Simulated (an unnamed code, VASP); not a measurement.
**AlNi3, level by level in two programs**

```xyz
4
Lattice="3.5231 0.0000 0.0000 0.0000 3.5231 0.0000 0.0000 0.0000 3.5231" Properties=species:S:1:pos:R:3 pbc="T T T"
Ni    1.7615    1.7615    0.0000
Ni    1.7615    0.0000    1.7615
Ni    0.0000    1.7615    1.7615
Al    0.0000    0.0000    0.0000
```

Single points on this cell with VASP 6.6.1 and the unnamed code. Each row is one pair of runs. Alike in all rows: smearing: fermi-dirac, width 0.05 eV; the unnamed code's potentials, cutoff: unnamed-code PAW, 420 eV.

```tsv
level	spin	k mesh	VASP's potentials, cutoff	pressure (GPa), VASP	pressure (GPa), the unnamed code	net moment per atom (μB), VASP	net moment per atom (μB), the unnamed code
PBE	collinear, typed start	6 × 6 × 6	VASP PAW PBE potentials, release 64 (Ni_sv_GW, Al), 690 eV	17.6	18.5	0.95	0.95
PBEsol	collinear, typed start	8 × 8 × 8	VASP PAW PBE potentials, release 64 (Ni, Al), 520 eV	-0.6	-0.7	0.16	0.16
PBE	non-collinear, typed start	6 × 6 × 6	VASP PAW PBE potentials, release 64 (Ni, Al), 520 eV	7.3	7.4	0.17	0.17
```

Pressure (GPa): the two programs differ by at most 0.86; net moment per atom (μB): the two programs differ by at most 0.008.

VASP's potentials hold 33 valence electrons a cell and the unnamed code's 57 in some rows, so a difference there can come from the potentials and not from the codes.

The hosts were shared, and the unnamed code was a development build.
